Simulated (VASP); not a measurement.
# Ba7Ti8SiO24 (a cell with a defect) in VASP: single point with PBEsol

Aim: the single point of Ba7Ti8SiO24 (a cell with a defect) with PBEsol.

Program: VASP 6.6.1. These are calculated values, not measurements. Logs are shortened: lines on timing, memory, paths and dates and some standing lists are left out, and cuts for length are marked.

### Step 1. The cell of the first run

The cell holds a defect, 40 atoms: a = 7.940 Å, b = 7.940 Å, c = 7.940 Å, α = 90.00°, β = 90.00°, γ = 90.00°.

### Step 2. Single point, PBEsol

INCAR reads:

```
SYSTEM = Ba7Ti8SiO24
PREC = Accurate ; ENCUT = 520
EDIFF = 1E-6 ; ISMEAR = -1
SIGMA = 0.05 ; LREAL = Auto
LASPH = .TRUE. ; NELM = 120
ALGO = Normal ; ISIF = 2
LWAVE = .FALSE. ; LCHARG = .FALSE.
GGA = PS ; NBANDS = 183
NELECT = 312.0 ; ISYM = 0
GGA_COMPAT = .FALSE.
```

KPOINTS reads:

```
Automatic mesh
0
Gamma
  1 1 1
  0.25 0.25 0.25
```

POSCAR reads:

```
Ba7Ti8SiO24
1.0
    7.9404200000      0.0000000000      0.0000000000
    0.0000000000      7.9404200000      0.0000000000
    0.0000000000      0.0000000000      7.9404200000
Ba Si Ti O
7 1 8 24
Direct
    0.0135220000      0.9892600000      0.0030260000
    0.0066960000      0.9943930000      0.5012170000
    0.0109940000      0.5093060000      0.0015540000
    0.0114020000      0.5076870000      0.5033040000
    0.4917030000      0.9902720000      0.0006230000
    0.4933770000      0.9895280000      0.5017020000
    0.4924480000      0.5087900000      0.9998070000
    0.6129090000      0.3883190000      0.5028250000
    0.2582450000      0.2551840000      0.2766090000
    0.2588620000      0.2524530000      0.7511470000
    0.2631290000      0.7379830000      0.2577440000
    0.2621740000      0.7398550000      0.7462930000
    0.7664010000      0.2353940000      0.2378400000
    0.7663180000      0.2340840000      0.7638210000
    0.7465320000      0.7419790000      0.2759300000
    0.7492940000      0.7438870000      0.7514950000
    0.2785490000      0.2551650000      0.9844900000
    0.2137650000      0.2544640000      0.4971490000
    0.2437290000      0.7568610000      0.9981500000
    0.2432300000      0.7573760000      0.4955580000
    0.7265770000      0.2743110000      0.9996020000
    0.7642590000      0.2367520000      0.5011810000
    0.7439680000      0.7212180000      0.9839460000
    0.7457170000      0.7867720000      0.4959470000
    0.9917440000      0.2582860000      0.2332310000
    0.9921210000      0.2576320000      0.7658600000
    0.9799680000      0.7464340000      0.2494970000
    0.9838580000      0.7473760000      0.7435280000
    0.4997400000      0.2905450000      0.3339840000
    0.4991000000      0.2865640000      0.6711200000
    0.4939470000      0.7582690000      0.2417510000
    0.4913090000      0.7596050000      0.7523990000
    0.2553110000      0.0212320000      0.2508160000
    0.2527070000      0.0162150000      0.7443590000
    0.2420140000      0.5070880000      0.2425540000
    0.2420640000      0.5091680000      0.7541640000
    0.7420250000      0.0104040000      0.2327480000
    0.7440590000      0.0074610000      0.7655800000
    0.7137510000      0.5002660000      0.3313870000
    0.7110940000      0.5023940000      0.6686780000
```

Potentials or basis: VASP PAW PBE potentials, release 64 (Ba_sv, Si, Ti_sv, O).

Command:

```
> cat potpaw_PBE.64/Ba_sv/POTCAR potpaw_PBE.64/Si/POTCAR potpaw_PBE.64/Ti_sv/POTCAR potpaw_PBE.64/O/POTCAR > POTCAR
> mpirun -np 1 vasp_std > vasp.out
```

OUTCAR:

```text
SYSTEM = Ba7Ti8SiO24
   PREC = Accurate
   ENCUT = 520
   EDIFF = 1E-6
   ISMEAR = -1
   LREAL = Auto
   LASPH = .TRUE.
   NELM = 120
   ISIF = 2
   GGA = PS
   NELECT = 312.0
   ISYM = 0

 ion  position               nearest neighbor table
   1  0.014  0.989  0.003-  19 2.60  27 2.76  33 2.76  34 2.81  25 2.82  28 2.83  37 2.83  26 2.85
                            38 2.86  17 2.98  23 3.02  21 3.21  13 3.34  14 3.35  12 3.46  11 3.46
   2  0.007  0.994  0.501-  18 2.64  24 2.65  20 2.66  22 2.72  34 2.75  28 2.75  33 2.81  27 2.81
                            38 2.96  26 2.97  25 2.99  37 3.00   9 3.39  15 3.39  14 3.41  13 3.42
   3  0.011  0.509  0.002-  35 2.65  36 2.69  19 2.70  23 2.71  25 2.72  27 2.74  26 2.74  28 2.80
                            21 2.93  17 2.93  12 3.38  11 3.38  16 3.42  10 3.46  13 3.47  14 3.48
   4  0.011  0.508  0.503-  18 2.57  28 2.70  36 2.71  20 2.71  40 2.72  39 2.73  35 2.76  27 2.78
                            26 2.88  22 2.91  25 2.92  24 3.06   8 3.30  12 3.33   9 3.33  11 3.34
   5  0.492  0.990  0.001-  31 2.66  32 2.69  17 2.70  19 2.70  37 2.72  38 2.74  33 2.74  34 2.79
                            21 2.93  23 2.93  12 3.37  11 3.39  10 3.42  16 3.45  14 3.47  13 3.48
   6  0.493  0.990  0.502-  24 2.57  32 2.70  20 2.71  30 2.72  34 2.72  29 2.74  33 2.76  31 2.76
                            38 2.89  22 2.91  37 2.91  18 3.06   8 3.31  12 3.33  11 3.33  15 3.33
   7  0.492  0.509  1.000-  23 2.62  21 2.63  17 2.64  31 2.76  35 2.77  36 2.79  19 2.79  32 2.80
                            30 3.15  40 3.15  39 3.17  29 3.17  12 3.28  11 3.29  10 3.39  16 3.40
   8  0.613  0.388  0.503-  22 1.70  40 1.78  29 1.79  30 1.80  39 1.81  14 2.70  13 2.72   4 3.30
                             6 3.31
   9  0.258  0.255  0.277-  18 1.79  33 1.87  29 1.99  35 2.02  25 2.14  17 2.33   4 3.33   6 3.34
                             2 3.39   7 3.51   5 3.56   3 3.56   1 3.60
  10  0.259  0.252  0.751-  17 1.86  34 1.88  30 2.03  36 2.04  18 2.05  26 2.12   7 3.39   5 3.42
                             6 3.43   4 3.44   3 3.46   2 3.49   1 3.49
  11  0.263  0.738  0.258-  31 1.84  35 1.85  20 1.90  19 2.07  27 2.25  33 2.25   7 3.29   6 3.33
                             4 3.34   3 3.38   5 3.39   1 3.46   2 3.47
  12  0.262  0.740  0.746-  32 1.83  36 1.84  20 2.00  19 2.01  34 2.20  28 2.21   7 3.28   6 3.33
                             4 3.33   5 3.37   3 3.38   1 3.46   2 3.46
  13  0.766  0.235  0.238-  37 1.80  25 1.80  21 1.94  22 2.09  39 2.27  29 2.29   8 2.72   1 3.34
                             2 3.42   3 3.47   5 3.48   6 3.59   4 3.59   7 3.61
  14  0.766  0.234  0.764-  26 1.80  38 1.81  21 1.93  22 2.09  30 2.28  40 2.30   8 2.70   1 3.35
                             2 3.41   5 3.47   3 3.48   4 3.58   6 3.58   7 3.61
  15  0.747  0.742  0.276-  24 1.78  27 1.87  39 1.99  31 2.03  37 2.16  23 2.32   6 3.33   4 3.34
                             2 3.39   7 3.51   3 3.55   5 3.57   1 3.61
  16  0.749  0.744  0.751-  23 1.85  28 1.86  40 2.05  32 2.05  24 2.06  38 2.10   7 3.40   3 3.42
                             4 3.43   6 3.44   5 3.45   2 3.48   1 3.49
  17  0.279  0.255  0.984-  10 1.86   9 2.33   7 2.64   5 2.70   3 2.93   1 2.98
  18  0.214  0.254  0.497-   9 1.79  10 2.05   4 2.57   2 2.64   6 3.06
  19  0.244  0.757  0.998-  12 2.01  11 2.07   1 2.60   3 2.70   5 2.70   7 2.79
  20  0.243  0.757  0.496-  11 1.90  12 2.00   2 2.66   4 2.71   6 2.71
  21  0.727  0.274  1.000-  14 1.93  13 1.94   7 2.63   5 2.93   3 2.93   1 3.21
  22  0.764  0.237  0.501-   8 1.70  14 2.09  13 2.09   2 2.72   4 2.91   6 2.91
  23  0.744  0.721  0.984-  16 1.85  15 2.32   7 2.62   3 2.71   5 2.93   1 3.02
  24  0.746  0.787  0.496-  15 1.78  16 2.06   6 2.57   2 2.65   4 3.06
  25  0.992  0.258  0.233-  13 1.80   9 2.14   3 2.72   1 2.82   4 2.92   2 2.99
  26  0.992  0.258  0.766-  14 1.80  10 2.12   3 2.74   1 2.85   4 2.88   2 2.97
  27  0.980  0.746  0.249-  15 1.87  11 2.25   3 2.74   1 2.76   4 2.78   2 2.81
  28  0.984  0.747  0.744-  16 1.86  12 2.21   4 2.70   2 2.75   3 2.80   1 2.83
  29  0.500  0.291  0.334-   8 1.79   9 1.99  13 2.29   6 2.74   7 3.17
  30  0.499  0.287  0.671-   8 1.80  10 2.03  14 2.28   6 2.72   7 3.15
  31  0.494  0.758  0.242-  11 1.84  15 2.03   5 2.66   7 2.76   6 2.76
  32  0.491  0.760  0.752-  12 1.83  16 2.05   5 2.69   6 2.70   7 2.80
  33  0.255  0.021  0.251-   9 1.87  11 2.25   5 2.74   6 2.76   1 2.76   2 2.81
  34  0.253  0.016  0.744-  10 1.88  12 2.20   6 2.72   2 2.75   5 2.79   1 2.81
  35  0.242  0.507  0.243-  11 1.85   9 2.02   3 2.65   4 2.76   7 2.77
  36  0.242  0.509  0.754-  12 1.84  10 2.04   3 2.69   4 2.71   7 2.79
  37  0.742  0.010  0.233-  13 1.80  15 2.16   5 2.72   1 2.83   6 2.91   2 3.00
  38  0.744  0.007  0.766-  14 1.81  16 2.10   5 2.74   1 2.86   6 2.89   2 2.96
  39  0.714  0.500  0.331-   8 1.81  15 1.99  13 2.27   4 2.73   7 3.17
  40  0.711  0.502  0.669-   8 1.78  16 2.05  14 2.30   4 2.72   7 3.15

IMPORTANT INFORMATION: All symmetrisations will be switched off!
NOSYMM: (Re-)initialisation of all symmetry stuff for point group C_1.

----------------------------------------------------------------------------------------

                                     Primitive cell

  volume of cell :     500.6456

  direct lattice vectors                    reciprocal lattice vectors
     7.940420000  0.000000000  0.000000000     0.125937923  0.000000000  0.000000000
     0.000000000  7.940420000  0.000000000     0.000000000  0.125937923  0.000000000
     0.000000000  0.000000000  7.940420000     0.000000000  0.000000000  0.125937923

  length of vectors
[... 110 lines left out ...]

 Found      4 irreducible k-points:

 Following reciprocal coordinates:
            Coordinates               Weight
  0.250000  0.250000  0.250000      2.000000
 -0.250000  0.250000  0.250000      2.000000
 -0.250000 -0.250000  0.250000      2.000000
  0.250000 -0.250000  0.250000      2.000000
   k-points           NKPTS =      4   k-points in BZ     NKDIM =      4   number of bands    NBANDS=    183
   number of dos      NEDOS =    301   number of ions     NIONS =     40
   total plane-waves  NPLWV = 216000
   dimension x,y,z NGX =    60 NGY =   60 NGZ =   60
   dimension x,y,z NGXF=   120 NGYF=  120 NGZF=  120
   ions per type =               7   1   8  24
   NGX,Y,Z   is equivalent  to a cutoff of  12.56, 12.56, 12.56 a.u.
   NGXF,Y,Z  is equivalent  to a cutoff of  25.12, 25.12, 25.12 a.u.
 SYSTEM =  Ba7Ti8SiO24
   PREC   = accura    normal or accurate (medium, high low for compatibility)
   ISTART =      0    job   : 0-new  1-cont  2-samecut
   ICHARG =      2    charge: 1-file 2-atom 10-const
   ISPIN  =      1    spin polarized calculation?
   LNONCOLLINEAR =      F non collinear calculations
   LSORBIT =      F    spin-orbit coupling
   LASPH  =      T    aspherical Exc in radial PAW
   ENCUT  =  520.0 eV  38.22 Ry    6.18 a.u.  14.76 14.76 14.76*2*pi/ulx,y,z
   NELM   =    120;   NELMIN=  2; NELMDL= -5     # of ELM steps
   EDIFF  = 0.1E-05   stopping-criterion for ELM
   LREAL  =      T    real-space projection
   EDIFFG = 0.1E-04   stopping-criterion for IOM
   NSW    =      0    number of steps for IOM
   IBRION =     -1    ionic relax: 0-MD 1-quasi-New 2-CG
   NFREE  =      0    steps in history (QN), initial steepest desc. (CG)
   ISIF   =      2    stress and relaxation
   ISYM   =      0    0-nonsym 1-usesym 2-fastsym
   POTIM  = 0.5000    time-step for ionic-motion
   TEBEG  =    0.0;   TEEND  =   0.0 temperature during run
   PSTRESS=    0.0 pullay stress
   NELECT =     312.0000    total number of electrons
   NUPDOWN=      -1.0000    fix difference up-down
   EMIN   =  10.00;   EMAX   =-10.00  energy-range for DOS
   EFERMI =   0.00;   METHOD = LEGACY
   ISMEAR =    -1;   SIGMA  =   0.05  broadening in eV -4-tet -1-fermi 0-gaus
   EFERMI_NEDOS =   21; number of points for ismear=-14 and -15
   IALGO  =     38    algorithm
   IMIX   =      4    mixing-type and parameters
     AMIX     =   0.40;   BMIX     =  1.00
     AMIX_MAG =   1.60;   BMIX_MAG =  1.00
  volume/ion in A,a.u.               =      12.52        84.46
  Fermi-wavevector in a.u.,A,eV,Ry     =   1.398351  2.642500 26.604638  1.955386
  Thomas-Fermi vector in A             =   2.521518
   LORBIT       =      0    0 simple, 1 ext, 2 COOP (PROOUT), +10 PAW based schemes
   GGA     = PS    functional components
   LHFCALC =     F    Hartree Fock is set to
   AEXX    =    0.0000 exact exchange contribution
   IVDW    =     0    specifies the selected vdW correction
   LEPSILON=     F    determine dielectric tensor
   LRPA    =     F    only Hartree local field effects (RPA)
 non-spin polarized calculation
  energy-cutoff  :      520.00
  volume of cell :      500.65
 maximum number of plane-waves:     13475
   NGX = 29   NGY = 29   NGZ = 29

 number of electron     311.9999968 magnetization

 Free energy of the ion-electron system (eV)
  ---------------------------------------------------
  ext. energy  EPLUGINS =         0.00000000
  ---------------------------------------------------
  free energy    TOTEN  =      -346.36903502 eV

  energy without entropy =     -346.36903502  energy(sigma->0) =     -346.36903502

 E-fermi :   4.9707     XC(G=0): -11.4005

 val. band max:        3.6362608121   @ k =   0.2500   0.2500   0.2500
 cond. band min:       6.2766523401   @ k =  -0.2500   0.2500   0.2500
 fundamental gap:      2.6403915280
 Fermi energy:         4.9706764806

 k-point     1 :       0.2500    0.2500    0.2500
  band No.  band energies     occupation
      1     -52.5787      2.00000
      2     -52.5131      2.00000
      3     -52.3303      2.00000
      4     -52.3248      2.00000
      5     -52.3207      2.00000
      6     -52.2903      2.00000
[... 673 lines left out ...]
    167       7.1925      0.00000
    168       7.1980      0.00000
 [bands above 168 left out]

------------------------ aborting loop because EDIFF is reached ----------------------------------------

  FORCE on cell =-STRESS in cart. coord.  units (eV):
  Direction    XX          YY          ZZ          XY          YZ          ZX
  --------------------------------------------------------------------------------------
  -------------------------------------------------------------------------------------
  Total       -0.9356176     -1.4105761    -14.5647079     -6.8032913     -0.4571213      0.5872694
  in kB       -2.9941843     -4.5141573    -46.6103042    -21.7720450     -1.4628898      1.8793928
  external PRESSURE =     -18.0395486 kB  Pullay stress =       0.0000000 kB

 VOLUME and BASIS-vectors are now :
 -----------------------------------------------------------------------------
  energy-cutoff  :      520.00
  volume of cell :      500.65
      direct lattice vectors                 reciprocal lattice vectors
     7.940420000  0.000000000  0.000000000     0.125937923  0.000000000  0.000000000
     0.000000000  7.940420000  0.000000000     0.000000000  0.125937923  0.000000000
     0.000000000  0.000000000  7.940420000     0.000000000  0.000000000  0.125937923

 POSITION                                       TOTAL-FORCE (eV/Angst)
 -----------------------------------------------------------------------------------
      0.10737      7.85514      0.02403        -0.091478      0.056983     -0.017030
      0.05317      7.89590      3.97987        -0.052691      0.027415     -0.009988
      0.08730      4.04410      0.01234        -0.093175     -0.094107     -0.051808
      0.09054      4.03125      3.99645        -0.039165      0.011421     -0.044459
      3.90433      7.86318      0.00495         0.096700      0.078245      0.005527
      3.91762      7.85727      3.98372        -0.012404      0.041051      0.009367
[... 32 lines left out ...]
      5.66748      3.97232      2.63135        -0.059547     -0.007631     -0.029625
      5.64639      3.98922      5.30958         0.003686      0.042178      0.089892
 -----------------------------------------------------------------------------------
    total drift:                                0.004465      0.012029      0.012978

  FREE ENERGIE OF THE ION-ELECTRON SYSTEM (eV)
  ---------------------------------------------------
  free  energy   TOTEN  =      -346.3690350242 eV

  energy  without entropy=     -346.3690350242  energy(sigma->0) =     -346.36903502
```

Run time: 19 min. Hardware: 1 thread of Intel Xeon (Emerald Rapids), shared host; peak memory 0.65 GiB.

What came out:

```
Free energy   : -346.3690 eV
Largest force : 0.143 eV/Å
```

Forces in eV/Å, atoms in the order of the input:
```
Ba  -0.091  0.057 -0.017
Ba  -0.053  0.027 -0.010
Ba  -0.093 -0.094 -0.052
Ba  -0.039  0.011 -0.044
Ba   0.097  0.078  0.006
Ba  -0.012  0.041  0.009
Ba  -0.009 -0.054  0.024
Si  -0.047  0.039 -0.006
Ti   0.041  0.023 -0.091
Ti  -0.010  0.007  0.003
Ti  -0.029  0.021 -0.009
Ti  -0.053 -0.019 -0.035
Ti  -0.070  0.082  0.012
Ti  -0.070  0.064 -0.022
Ti  -0.089 -0.032 -0.097
Ti  -0.076 -0.038 -0.074
O   -0.046  0.007  0.060
O    0.095  0.030  0.073
O    0.037 -0.001  0.002
O    0.046 -0.036  0.005
O    0.028 -0.025  0.015
O    0.006 -0.027  0.005
O    0.094  0.097  0.050
O    0.031 -0.082  0.097
O    0.063 -0.002  0.035
O    0.085 -0.005 -0.042
O    0.046  0.025  0.026
O    0.046  0.025  0.058
O   -0.022  0.004 -0.077
O    0.005  0.070  0.004
O    0.037 -0.027  0.061
O    0.057 -0.025  0.008
O   -0.010 -0.023 -0.021
O   -0.016 -0.023 -0.008
O    0.031 -0.057  0.041
O    0.031 -0.031 -0.066
O    0.010 -0.086  0.039
O    0.006 -0.057 -0.020
O   -0.060 -0.008 -0.030
O    0.004  0.042  0.090
```

Caveat: the cell carries a net charge on a neutralising background, which shifts energy and pressure; the cell is charged against a uniform background, so pressure and absolute levels hang on convention; the PAW data sets were made with another functional, which shifts forces and pressure a little; spin-orbit coupling is left out, which moves the levels of the heavy elements.
